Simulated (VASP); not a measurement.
A run of VASP 6.6.1 is set up as follows.

INCAR

```
ALGO = Normal
EDIFF = 1E-8
ENCUT = 520
GGA = CA
IBRION = 8
ISIF = 2
ISMEAR = 0
LASPH = T
LCHARG = T
LEPSILON = T
LREAL = F
LWAVE = F
NELM = 80
NSW = 1
PREC = Accurate
SIGMA = 0.01
```

KPOINTS

```
k-points
0
Gamma
  10 10 10
```

Contents of POSCAR:

```
GaN
1.0
    0.0000000000      2.2127493705      2.2127493705
    2.2127493705      0.0000000000      2.2127493705
    2.2127493705      2.2127493705      0.0000000000
Ga N
1 1
Direct
    0.0000000000      0.0000000000      0.0000000000
    0.7500000000      0.7500000000      0.7500000000
```

Potentials or basis: VASP PAW LDA potentials, release 64 (Ga_d, N).

Run with:

```console
$ cat potpaw_LDA.64/Ga_d/POTCAR potpaw_LDA.64/N/POTCAR > POTCAR
$ mpirun -np 1 vasp_std > vasp.out
```

(1) Estimate the electronic dielectric tensor (diagonal).

(2) Estimate the Born charges (mean of the diagonal).

(3) What does it give for the highest phonon frequency at Γ, LO-TO splitting left out?

Answers

(1) 5.64.

(2) Ga +2.62; N -2.62 e.

(3) 575 cm⁻¹.

Caveat: the cell stands under pressure or tension, which shifts response properties.

The LDA phonon run behind this needed 4.2 min on one MPI rank of Intel Xeon Platinum 8259CL (Skylake/Cascade Lake). The host was shared with other jobs, which can slow a run.
